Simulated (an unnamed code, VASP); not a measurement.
## Co in VASP and in the unnamed code

```xyz
1
Lattice="-1.3993 1.3993 1.3984 1.3993 -1.3993 1.3984 1.3993 1.3993 -1.3984" Properties=species:S:1:pos:R:3 pbc="T T T"
Co    0.0000    0.0000    0.0000
```

Alike in both runs: functional r2SCAN; k mesh 20 × 20 × 20; occupations gaussian, width 0.1 eV; collinear spin.

The unnamed code relaxed the structure, and its values are those at the end. VASP's run is a single point on that final structure, the one shown.

```csv
,VASP,unnamed code
version,VASP 6.6.1,unnamed code
potentials or method,"VASP PAW PBE potentials, release 64 (Co)","scalar-relativistic, plane waves, PAW"
plane-wave cutoff (eV),520,500
valence electrons in the cell,9,17
```

The unnamed code gave:

| Quantity | Value |
| --- | --- |
| gap on the k mesh at the Fermi level (eV) | none |
| pressure (GPa) | 0.0 |
| net moment per atom (μB) | 1.92 |
| size of the moment on the site where the two differ most (μB) | 2.03 |

Q: What did VASP give for the same quantities?

A: gap on the k mesh at the Fermi level (eV): none; pressure (GPa): 0.0; net moment per atom (μB): 1.91; size of the moment on the site where the two differ most (μB): 1.97.

VASP's potentials were made for PBE, not for r2SCAN. Site moments also hang on the region over which each program counts them. A gap of «none» marks a metal or a gap that the smearing closes. VASP's potentials hold 9 valence electrons a cell and the unnamed code's 17, so a difference there can come from the potentials and not from the codes.

Time and hardware:

|  | VASP | unnamed code |
| --- | --- | --- |
| wall time | not given | 119 s |
| run on | 1 core | 1 thread |
| processor | Intel Xeon 6975P-C (Granite Rapids) | Arm Neoverse V2 |
| launch command | `mpirun -np 1 vasp_std > vasp.out` | `dft run input.yaml --threads 1 --pin off --max-ram 2560MiB --backend cpu --events-out ev --progress --plain --runs-dir out` |

Each run was timed once on a host shared with other jobs, which can slow it. The unnamed code's time covers its whole relaxation, of 4 steps. The unnamed code was a development build. These times show the scale of the cost.
